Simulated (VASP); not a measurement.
# Sn (Immm) in VASP: further runs

Aim: see how the results for Sn move with the level of theory and the settings. Levels: PBE-based screened hybrid with 25 % exact exchange, PBEsol-based screened hybrid with 25 % exact exchange. Tasks: single point.

Program: VASP 6.6.1. These are calculated values, not measurements. Logs are shortened: lines on timing, memory, paths and dates and some standing lists are left out, and cuts for length are marked.

## Step 1: The cell of the first run

Symmetry: Immm, No. 71, orthorhombic system. The conventional cell has a = 3.304 Å, b = 3.954 Å, c = 4.206 Å, α = 90.00°, β = 90.00°, γ = 90.00°. Sn (site symmetry mmm) has 14 Sn at 3.30 to 4.21 Å within 4.3 Å.

## Step 2: Single point, PBE-based screened hybrid with 25 % exact exchange

File POSCAR:

```
Sn
1.0
   -1.6522358109      1.9771753711      2.1031142510
    1.6522358109     -1.9771753711      2.1031142510
    1.6522358109      1.9771753711     -2.1031142510
Sn
1
Direct
    0.0000000000      0.0000000000      0.0000000000
```

File INCAR.step1:

```
PREC     = Accurate       # precision mode
ENCUT    = 400            # plane-wave cutoff, eV
EDIFF    = 1E-5           # SCF threshold, eV
ISMEAR   = -1             # smearing method
SIGMA    = 0.05           # smearing width, eV
LREAL    = F              # projectors in reciprocal space
LASPH    = T              # aspherical terms in the spheres
NELM     = 120            # most SCF steps
ALGO     = Normal         # electronic algorithm
ISIF     = 2              # what is computed and relaxed
LWAVE    = T              # write WAVECAR
LCHARG   = F              # write CHGCAR
GGA      = PE             # functional
NBANDS   = 13             # bands
GGA_COMPAT= F
```

File INCAR.step2:

```
PREC     = Accurate       # precision mode
ENCUT    = 400            # plane-wave cutoff, eV
EDIFF    = 1E-6           # SCF threshold, eV
ISMEAR   = -1             # smearing method
SIGMA    = 0.05           # smearing width, eV
LREAL    = F              # projectors in reciprocal space
LASPH    = T              # aspherical terms in the spheres
NELM     = 120            # most SCF steps
ALGO     = Normal         # electronic algorithm
ISIF     = 2              # what is computed and relaxed
LWAVE    = F              # write WAVECAR
LCHARG   = F              # write CHGCAR
GGA      = PE             # functional
LHFCALC  = T              # exact exchange
AEXX     = 0.25           # exact-exchange fraction
HFSCREEN = 0.3            # screening, 1/A
PRECFOCK = Normal       
ISTART   = 1            
NBANDS   = 13             # bands
GGA_COMPAT= F
```

File KPOINTS:

```
Automatic mesh
0
Gamma
  6 6 6
```

Potentials or basis: VASP PAW PBE potentials, release 64 (Sn_d).

Command:

```console
$ cat potpaw_PBE.64/Sn_d/POTCAR > POTCAR
$ cp INCAR.step1 INCAR
$ mpirun -np 1 vasp_std > vasp.out
$ cp INCAR.step2 INCAR
$ mpirun -np 1 vasp_std > vasp.out
```

OUTCAR:

```text
PREC = Accurate
   ENCUT = 400
   EDIFF = 1E-6
   ISMEAR = -1
   LREAL = F
   LASPH = T
   NELM = 120
   ISIF = 2
   GGA = PE
   LHFCALC = T
   AEXX = 0.25
   HFSCREEN = 0.3
   PRECFOCK = Normal
   ISTART = 1

 ion  position               nearest neighbor table
   1  0.000  0.000  0.000-

  LATTYP: Found a body centered orthorhombic cell.
 ALAT       =     3.3044716218
 B/A-ratio  =     1.1966665763
 C/A-ratio  =     1.2728898848

  Lattice vectors:

 A1 = (  -1.6522358109,   1.9771753711,   2.1031142510)
 A2 = (   1.6522358109,  -1.9771753711,   2.1031142510)
 A3 = (   1.6522358109,   1.9771753711,  -2.1031142510)

Analysis of symmetry for initial positions (statically):
=====================================================================
 Subroutine PRICEL returns:
 Original cell was already a primitive cell.

 Routine SETGRP: Setting up the symmetry group for a
 body centered orthorhombic supercell.

 Subroutine GETGRP returns: Found  8 space group operations
 (whereof  8 operations were pure point group operations)
 out of a pool of  8 trial point group operations.

The static configuration has the point symmetry D_2h.

Analysis of symmetry for dynamics (positions and initial velocities):
=====================================================================
 Subroutine PRICEL returns:
 Original cell was already a primitive cell.

 Routine SETGRP: Setting up the symmetry group for a
 body centered orthorhombic supercell.

 Subroutine GETGRP returns: Found  8 space group operations
 (whereof  8 operations were pure point group operations)
 out of a pool of  8 trial point group operations.

The dynamic configuration has the point symmetry D_2h.

 Subroutine INISYM returns: Found  8 space group operations
 (whereof  8 operations are pure point group operations),
 and found     1 'primitive' translations

----------------------------------------------------------------------------------------

                                     Primitive cell

  volume of cell :      27.4815

  direct lattice vectors                    reciprocal lattice vectors
    -1.652235811  1.977175371  2.103114251     0.000000000  0.252886015  0.237742671
     1.652235811 -1.977175371  2.103114251     0.302620241  0.000000000  0.237742671
     1.652235811  1.977175371 -2.103114251     0.302620241  0.252886015  0.000000000

  length of vectors
     3.325987850  3.325987850  3.325987850     0.347092083  0.384838392  0.394373360

  position of ions in fractional coordinates (direct lattice)
     0.000000000  0.000000000  0.000000000

  ion indices of the primitive-cell ions
   primitive index   ion index
                 1           1

----------------------------------------------------------------------------------------

 KPOINTS: Automatic mesh

Automatic generation of k-mesh.
 Grid dimensions read from file:
 generate k-points for:    6    6    6

 Generating k-lattice:

  Cartesian coordinates                     Fractional coordinates (reciprocal lattice)
     0.000000000  0.042147669  0.039623779     0.166666667 -0.000000000  0.000000000
     0.050436707  0.000000000  0.039623779     0.000000000  0.166666667 -0.000000000
     0.050436707  0.042147669  0.000000000     0.000000000 -0.000000000  0.166666667

  Length of vectors
     0.057848681  0.064139732  0.065728893

  Shift w.r.t. Gamma in fractional coordinates (k-lattice)
     0.000000000  0.000000000  0.000000000

 Subroutine IBZKPT returns following result:
 ===========================================

 Found     46 irreducible k-points:

 Following reciprocal coordinates:
            Coordinates               Weight
  0.000000  0.000000  0.000000      1.000000
  0.166667  0.000000 -0.000000      4.000000
  0.333333  0.000000 -0.000000      4.000000
  0.500000  0.000000 -0.000000      2.000000
  0.000000  0.166667  0.000000      4.000000
  0.166667  0.166667 -0.000000      8.000000
[... 16 lines left out ...]
 -0.166667  0.166667  0.166667      2.000000
  0.166667  0.333333  0.166667      4.000000
 [... further k-points ...]
   k-points           NKPTS =     46   k-points in BZ     NKDIM =    216   number of bands    NBANDS=     13
   number of dos      NEDOS =    301   number of ions     NIONS =      1
   total plane-waves  NPLWV =  13824
   dimension x,y,z NGX =    24 NGY =   24 NGZ =   24
   dimension x,y,z NGXF=    48 NGYF=   48 NGZF=   48
   ions per type =               1
   NGX,Y,Z   is equivalent  to a cutoff of  12.00, 12.00, 12.00 a.u.
   NGXF,Y,Z  is equivalent  to a cutoff of  23.99, 23.99, 23.99 a.u.
 SYSTEM =  unknown system
   PREC   = accura    normal or accurate (medium, high low for compatibility)
   ISTART =      1    job   : 0-new  1-cont  2-samecut
   ICHARG =      0    charge: 1-file 2-atom 10-const
   ISPIN  =      1    spin polarized calculation?
   LNONCOLLINEAR =      F non collinear calculations
   LSORBIT =      F    spin-orbit coupling
   LASPH  =      T    aspherical Exc in radial PAW
   ENCUT  =  400.0 eV  29.40 Ry    5.42 a.u.   5.42  5.42  5.42*2*pi/ulx,y,z
   NELM   =    120;   NELMIN=  2; NELMDL=  0     # of ELM steps
   EDIFF  = 0.1E-05   stopping-criterion for ELM
   LREAL  =      F    real-space projection
   EDIFFG = 0.1E-04   stopping-criterion for IOM
   NSW    =      0    number of steps for IOM
   IBRION =     -1    ionic relax: 0-MD 1-quasi-New 2-CG
   NFREE  =      0    steps in history (QN), initial steepest desc. (CG)
   ISIF   =      2    stress and relaxation
   ISYM   =      3    0-nonsym 1-usesym 2-fastsym
   POTIM  = 0.5000    time-step for ionic-motion
   TEBEG  =    0.0;   TEEND  =   0.0 temperature during run
   PSTRESS=    0.0 pullay stress
   NELECT =      14.0000    total number of electrons
   NUPDOWN=      -1.0000    fix difference up-down
   EMIN   =  10.00;   EMAX   =-10.00  energy-range for DOS
   EFERMI =   0.00;   METHOD = LEGACY
   ISMEAR =    -1;   SIGMA  =   0.05  broadening in eV -4-tet -1-fermi 0-gaus
   EFERMI_NEDOS =   21; number of points for ismear=-14 and -15
   IALGO  =     38    algorithm
   IMIX   =      1    mixing-type and parameters
     AMIX     =   0.40;   BMIX     =  1.00
     AMIX_MAG =   1.60;   BMIX_MAG =  1.00
  volume/ion in A,a.u.               =      27.48       185.45
  Fermi-wavevector in a.u.,A,eV,Ry     =   1.307487  2.470793 23.259473  1.709523
  Thomas-Fermi vector in A             =   2.438219
   LORBIT       =      0    0 simple, 1 ext, 2 COOP (PROOUT), +10 PAW based schemes
   GGA     = PE    functional components
   LHFCALC =     T    Hartree Fock is set to
   PRECFOCK=normal    Normal, Fast or Accurate (Low or Medium for compatibility)
   ENCUT4O =  -1.0   cutoff for four orbital integrals eV
   NKREDX  =     1    reduce k-point grid by
   NKREDY  =     1    reduce k-point grid by
   NKREDZ  =     1    reduce k-point grid by
   AEXX    =    0.2500 exact exchange contribution
   HFSCREEN=    0.3000 screening length (either q_TF or 0.3 A-1)
   HFSCREENC=   0.3000 screening length for correlation (either q_TF or 0.3 A-1)
   ENCUTFOCK=  -1.0 apply spherical cutoff to Coloumb kernel
   IVDW    =     0    specifies the selected vdW correction
   LEPSILON=     F    determine dielectric tensor
   LRPA    =     F    only Hartree local field effects (RPA)
 non-spin polarized calculation
  energy-cutoff  :      400.00
  volume of cell :       27.48
 maximum number of plane-waves:       525
 NGX is ok and might be reduce to    24
  NGX = 18; NGY = 18; NGZ = 18

 number of electron      14.0000007 magnetization

 Free energy of the ion-electron system (eV)
  ---------------------------------------------------
  ext. energy  EPLUGINS =         0.00000000
  ---------------------------------------------------
  free energy    TOTEN  =        -4.18064499 eV

  energy without entropy =       -4.17804638  energy(sigma->0) =       -4.17934568

 E-fermi :   8.2434     XC(G=0):  -8.6799

 val. band max:        8.2136806602   @ k =   0.3333   0.3333   0.1667
 cond. band min:       8.4990460556   @ k =   0.1667   0.3333  -0.0000
 fundamental gap:      0.2853653955
 Fermi energy:         8.2434463550

 k-point     1 :       0.0000    0.0000    0.0000
  band No.  band energies     occupation
      1     -15.8283      2.00000
      2     -15.7562      2.00000
      3     -15.7548      2.00000
      4     -15.7396      2.00000
      5     -15.6352      2.00000
      6      -4.2992      2.00000
      7      15.0974      0.00000
      8      15.2515      0.00000
      9      18.0341      0.00000
     10      18.5673      0.00000
     11      19.7350      0.00000
     12      20.7348      0.00000
     13      21.7317      0.00000

 k-point     2 :       0.1667    0.0000   -0.0000
  band No.  band energies     occupation
      1     -15.8030      2.00000
      2     -15.7664      2.00000
      3     -15.7537      2.00000
      4     -15.7087      2.00000
      5     -15.6462      2.00000
      6      -3.7227      2.00000
      7      10.8215      0.00000
      8      15.5283      0.00000
      9      16.6659      0.00000
     10      19.4781      0.00000
     11      19.7841      0.00000
     12      20.5323      0.00000
     13      21.1850      0.00000

 k-point     3 :       0.3333    0.0000   -0.0000
  band No.  band energies     occupation
      1     -15.7938      2.00000
      2     -15.7646      2.00000
      3     -15.7481      2.00000
      4     -15.6669      2.00000
      5     -15.6331      2.00000
      6      -2.0186      2.00000
      7       5.8017      2.00000
      8      14.9935      0.00000
      9      16.1398      0.00000
     10      19.2233      0.00000
     11      19.4173      0.00000
     12      19.9340      0.00000
     13      21.0261      0.00000
[... 305 lines left out ...]
 k-point    23 :      -0.1667    0.1667    0.1667
  band No.  band energies     occupation
      1     -15.7643      2.00000
      2     -15.7611      2.00000
      3     -15.7534      2.00000
      4     -15.6706      2.00000
      5     -15.6502      2.00000
      6      -2.4876      2.00000
      7      11.5908      0.00000
      8      12.5830      0.00000
      9      13.3752      0.00000
     10      16.8549      0.00000
     11      18.5874      0.00000
     12      18.7434      0.00000
     13      19.7127      0.00000

 k-point    24 :       0.1667    0.3333    0.1667
  band No.  band energies     occupation
      1     -15.7934      2.00000
      2     -15.7599      2.00000
      3     -15.6769      2.00000
      4     -15.6647      2.00000
      5     -15.6150      2.00000
      6       2.2914      2.00000
      7       4.5001      2.00000
      8       7.7870      1.99978
      9       8.6110      0.00128
     10      21.4602      0.00000
     11      21.9914      0.00000
     12      23.1464      0.00000
     13      24.3773      0.00000

 [... further k-points ...]

------------------------ aborting loop because EDIFF is reached ----------------------------------------

  FORCE on cell =-STRESS in cart. coord.  units (eV):
  Direction    XX          YY          ZZ          XY          YZ          ZX
  --------------------------------------------------------------------------------------
  -------------------------------------------------------------------------------------
  Total       -0.0179228     -0.0098521     -0.0188473      0.0000000      0.0000000      0.0000000
  in kB       -1.0449038     -0.5743814     -1.0988003      0.0000000      0.0000000      0.0000000
  external PRESSURE =      -0.9060285 kB  Pullay stress =       0.0000000 kB

 VOLUME and BASIS-vectors are now :
 -----------------------------------------------------------------------------
  energy-cutoff  :      400.00
  volume of cell :       27.48
      direct lattice vectors                 reciprocal lattice vectors
    -1.652235811  1.977175371  2.103114251     0.000000000  0.252886015  0.237742671
     1.652235811 -1.977175371  2.103114251     0.302620241  0.000000000  0.237742671
     1.652235811  1.977175371 -2.103114251     0.302620241  0.252886015  0.000000000

 POSITION                                       TOTAL-FORCE (eV/Angst)
 -----------------------------------------------------------------------------------
      0.00000      0.00000      0.00000         0.000000      0.000000     -0.000000
 -----------------------------------------------------------------------------------
    total drift:                                0.000001      0.000001      0.000011

  FREE ENERGIE OF THE ION-ELECTRON SYSTEM (eV)
  ---------------------------------------------------
  free  energy   TOTEN  =        -4.1806449907 eV

  energy  without entropy=       -4.1780463784  energy(sigma->0) =       -4.17934568
```

Run time: 56 min. Hardware: 1 thread of Intel Xeon Platinum 8259CL at 2.50GHz (Skylake/Cascade Lake), shared host; peak memory 0.25 GiB.

What came out:

| Quantity | Value |
| --- | --- |
| Free energy | -4.1806 eV |
| Pressure | -0.1 GPa |
| Band gap on the k mesh | zero (bands 7 and 8 overlap by 9.28 eV) |

Levels at points of the mesh, in eV from the Fermi level:
```tsv
k point	band 4	band 5	band 6	band 7	band 8	band 9	band 10	band 11
(0.00, 0.00, 0.00)	-23.98	-23.88	-12.54	6.85	7.01	9.79	10.32	11.49
(0.50, 0.00, 0.00)	-23.92	-23.84	-8.35	-5.52	6.12	8.04	10.74	11.28
(0.00, 0.50, 0.00)	-23.85	-23.84	-6.73	-5.01	3.37	4.78	7.68	7.80
(0.50, 0.50, 0.00)	-23.85	-23.83	-6.40	-4.82	2.70	3.86	6.81	6.93
(0.50, 0.50, 0.50)	-23.85	-23.82	-4.09	-2.65	-1.61	2.65	2.91	6.25
```

Caveat: the k points lie up to 0.40 Å⁻¹ apart, too coarse for converged energies and pressures of a metal; the PAW data sets were made with another functional, which shifts forces and pressure a little; spin-orbit coupling is left out, which moves the levels of the heavy elements.

(Continued in part 2 of 2.)

The gap in the log of VASP goes by the Fermi energy; the results here count the filled bands.